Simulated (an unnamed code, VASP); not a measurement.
**Two plane-wave programs on Sc**

Contents of INCAR:

```
ALGO = Normal ; EDIFF = 1E-6
ENCUT = 520 ; GGA = PS
ISIF = 2 ; ISMEAR = 0
LASPH = T ; LCHARG = T
LELF = T ; LREAL = F
LVHAR = T ; LWAVE = F
NBANDS = 12 ; NELM = 60
PREC = Accurate ; SIGMA = 0.15
```

Contents of KPOINTS:

```
k-points
0
Gamma
  18 18 18
```

File POSCAR:

```
Sc
1.0
    0.0000000000      2.2023850000      2.2705000000
    2.2023850000      0.0000000000      2.2705000000
    2.2023850000      2.2023850000      0.0000000000
Sc
1
Direct
    0.0000000000      0.0000000000      0.0000000000
```

Input for the unnamed code:

```yaml
crystal:
  lattice:
    - [0.0, 2.202385, 2.2705]
    - [2.202385, 0.0, 2.2705]
    - [2.202385, 2.202385, 0.0]
  atoms:
    - { symbol: Sc, position: [0.0, 0.0, 0.0] }
basis:
  ecutwfc: 420
kpoints:
  mp_grid: { grid: [18, 18, 18] }
hamiltonian:
  xc: pbesol
scf:
  occupations: { method: gaussian, width: 0.15 }
output:
  forces: true
  stress: true
  eigenvalues: true
```

Change from the starting cell: strain -0.030 along x and y, +0.000 along z, atoms carried along.

Alike in both runs: task single point; functional PBEsol; k mesh 18 × 18 × 18; occupations gaussian, width 0.15 eV; no spin polarisation.

```csv
,VASP,unnamed code
version,VASP 6.6.1,unnamed code
potentials or method,"VASP PAW PBE potentials, release 64 (Sc_sv)","scalar-relativistic, plane waves, PAW"
plane-wave cutoff (eV),520,420
valence electrons in the cell,11,11
```

|  | VASP | unnamed code | unnamed code less VASP |
| --- | --- | --- | --- |
| gap on the k mesh at the Fermi level (eV) | none | none | - |
| pressure (GPa) | 4.2 | 4.1 | -0.01 |
| traceless stress, the component that is largest in VASP (GPa) | -0.67 | -0.67 | +0.005 |

VASP's potentials were made for PBE, not for PBEsol. A gap of «none» marks a metal or a gap that the smearing closes.

Cost of the runs:

- unnamed code: 5.1 s of wall time on 1 thread of an Arm Neoverse V1, started by `dft run input.yaml --threads 1 --pin off --max-ram 2560MiB --backend cpu --events-out ev --progress --plain --runs-dir out`.

Each time is that of a single run on a host shared with other jobs, which can slow it. A run may also have computed things that aren't shown. The unnamed code was a development build. These times show the scale of the cost.
